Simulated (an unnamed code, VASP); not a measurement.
## C in VASP and in the unnamed code

INCAR

```
ALGO = Normal
EDIFF = 1E-6
ENCUT = 600
GGA = PS
GGA_COMPAT = F
ISIF = 2
ISMEAR = 1
LASPH = T
LCHARG = F
LREAL = F
LWAVE = F
NBANDS = 16
NELM = 120
PREC = Accurate
SIGMA = 0.1
```

KPOINTS

```
k-points
0
Gamma
  11 11 4
```

POSCAR

```
C
1.0
    2.4782060403      0.0000000000      0.0000000000
   -1.2391030202      2.1461866303      0.0000000000
    0.0000000000      0.0000000000      6.8125583053
C
4
Direct
    0.0000000000      0.0000000000      0.0000000000
    0.0000000000      0.0000000000      0.5000000000
    0.3333333333      0.6666666667      0.0050000000
    0.6666666667      0.3333333333      0.5050000000
```

Input for the unnamed code:

```yaml
crystal:
  lattice:
    - [2.4782060403489603, 0.0, 0.0]
    - [-1.2391030201744802, 2.146186630279212, 0.0]
    - [0.0, 0.0, 6.812558305250786]
  atoms:
    - { symbol: C, position: [0.0, 0.0, 0.0] }
    - { symbol: C, position: [0.0, 0.0, 0.5] }
    - { symbol: C, position: [0.3333333333333333, 0.6666666666666666, 0.005] }
    - { symbol: C, position: [0.6666666666666666, 0.3333333333333333, 0.505] }
basis:
  ecutwfc: 462.593566181796
kpoints:
  mp_grid:
    grid: [11, 11, 4]
hamiltonian:
  xc: pbesol
  pseudopotentials:
    kind: paw
scf:
  occupations:
    method: methfessel_paxton
    width: 0.1
output:
  stress: true
```

Alike in both runs: task single point; functional PBEsol; k mesh 11 × 11 × 4; occupations methfessel-paxton of order 1, width 0.1 eV; no spin polarisation.

|  | VASP | unnamed code |
| --- | --- | --- |
| version | VASP 6.6.1 | unnamed code |
| potentials or method | VASP PAW PBE potentials, release 64 (C), cutoff 600 eV | plane waves, PAW |
| valence electrons in the cell | 16 | 16 |

VASP gave:

* pressure (GPa): -5.9
* traceless stress, the component that is largest in VASP (GPa): 6.31

Q: What did the unnamed code give for the same quantities?

A: Pressure (GPa): -6.1; traceless stress, the component that is largest in VASP (GPa): 6.84.

VASP's potentials were made for PBE, not for PBEsol. The functional is the same, so the differences come from potentials, cutoffs and numerics. The unnamed code's warnings: structure snapped to symmetry.
